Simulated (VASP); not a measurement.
Write the native input for VASP 6.6.1 that does the following.

| Item | Value |
| --- | --- |
| Task | relaxation of the atoms |
| Functional | PBE |
| Potentials or basis | VASP PAW PBE potentials, release 64 (Mg, H) |
| Cutoff | 520 eV |
| k mesh | 4 × 5 × 1 |
| Occupations | gaussian, width 0.1 eV |
| Spin | no spin polarisation |
| Dipole correction | yes |
| Atoms held fixed (from 0) | [0, 1, 2, 3, 4, 5, 6, 7] |
| Further INCAR settings | ALGO = Normal; EDIFF = 1e-07; IBRION = 2; EDIFFG = -0.025; NSW = 36 |
| Atoms held along some axes (from 0) | atom 8 along a and b |

The structure of Mg8H lies in POSCAR:

```
Mg8H
1.0
    6.4201385733      0.0000000000      0.0000000000
    0.0000000000      5.1379129567      0.0000000000
    0.0000000000      0.0000000000     19.1644777330
Mg H
8 1
Selective dynamics
Direct
    0.0000000000      0.7500000000      0.2087194890  F F F
    0.5000000000      0.7500000000      0.2087194890  F F F
    0.2500000000      0.2500000000      0.2570728643  F F F
    0.7500000000      0.2500000000      0.2570728643  F F F
    0.2500000000      0.7500000000      0.3587181927  F F F
    0.7500000000      0.7500000000      0.3587181927  F F F
    0.0000000000      0.2500000000      0.3999314690  F F F
    0.5000000000      0.2500000000      0.3999314690  F F F
    0.1250000000      0.3750000000      0.4731984712  F F T
```

The input as run:

INCAR

```
PREC = Accurate
ENCUT = 520
EDIFF = 1E-7
ISMEAR = 0
SIGMA = 0.1
LREAL = False
LASPH = True
NELM = 80
ALGO = Normal
ISIF = 2
LWAVE = False
LCHARG = False
LDIPOL = True
IDIPOL = 3
DIPOL = 0.5 0.5 0.325
GGA = PE
IBRION = 2
NSW = 36
EDIFFG = -0.025
```

KPOINTS

```
Automatic mesh
0
Gamma
  4 5 1
```

Potentials or basis: VASP PAW PBE potentials, release 64 (Mg, H).

The run is started by

```console
$ cat potpaw_PBE.64/Mg/POTCAR potpaw_PBE.64/H/POTCAR > POTCAR
$ mpirun -np 1 vasp_std > vasp.out
```

Results of the run:

The energy gained by relaxing is 0.1 meV/atom and the ionic steps are 3. The band gap on the k mesh is zero (an odd number of electrons rules out a gap without spin polarisation).

It took 6.3 min on 1 thread of Intel Xeon 8481C (shared host), peak memory 0.69 GiB.
